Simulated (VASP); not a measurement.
Input of a VASP 6.6.1 run:

Contents of INCAR:

```
SYSTEM = TiTe2
PREC = Accurate
ENCUT = 520
EDIFF = 1E-6
ISMEAR = -1
SIGMA = 0.15
LREAL = .False.
LASPH = .True.
NELM = 60
ALGO = Normal
ISIF = 2
LWAVE = .False.
LCHARG = .False.
GGA = PE
IVDW = 12
NBANDS = 19
```

The input KPOINTS:

```
regular mesh
0
Gamma
  15 15 8
  0 0 0
```

POSCAR

```
TiTe2
1.0
    3.6972484262      0.0000000000      0.0000000000
   -1.8486242131      3.2019110612      0.0000000000
    0.0000000000      0.0000000000      6.3889533755
Ti Te
1 2
Direct
    0.0000000000      0.0000000000      0.0000000000
    0.6666666667      0.3333333333      0.2711421903
    0.3333333333      0.6666666667      0.7288578097
```

Potentials or basis: VASP PAW PBE potentials, release 64 (Ti_sv, Te).

Launch:

```bash
$ cat potpaw_PBE.64/Ti_sv/POTCAR potpaw_PBE.64/Te/POTCAR > POTCAR
$ mpirun -np 1 vasp_std > vasp.out
```

Problem. Estimate the largest force.

Solution. 0.012 eV/Å.

Problem. Estimate the pressure.

Solution. 0.0 GPa.

Problem. Predict the dispersion energy per atom.

Solution. -0.522 eV.

Forces on the atoms (eV/Å):
```
Ti   0.000  0.000  0.000
Te   0.000  0.000  0.012
Te   0.000  0.000 -0.012
```

Cost: the PBE+D3(BJ) single point behind this (3 atoms in its input) took 3 min of wall time on one MPI rank of AMD EPYC 9R45 (Zen 5). The host was shared, so the time is rough.
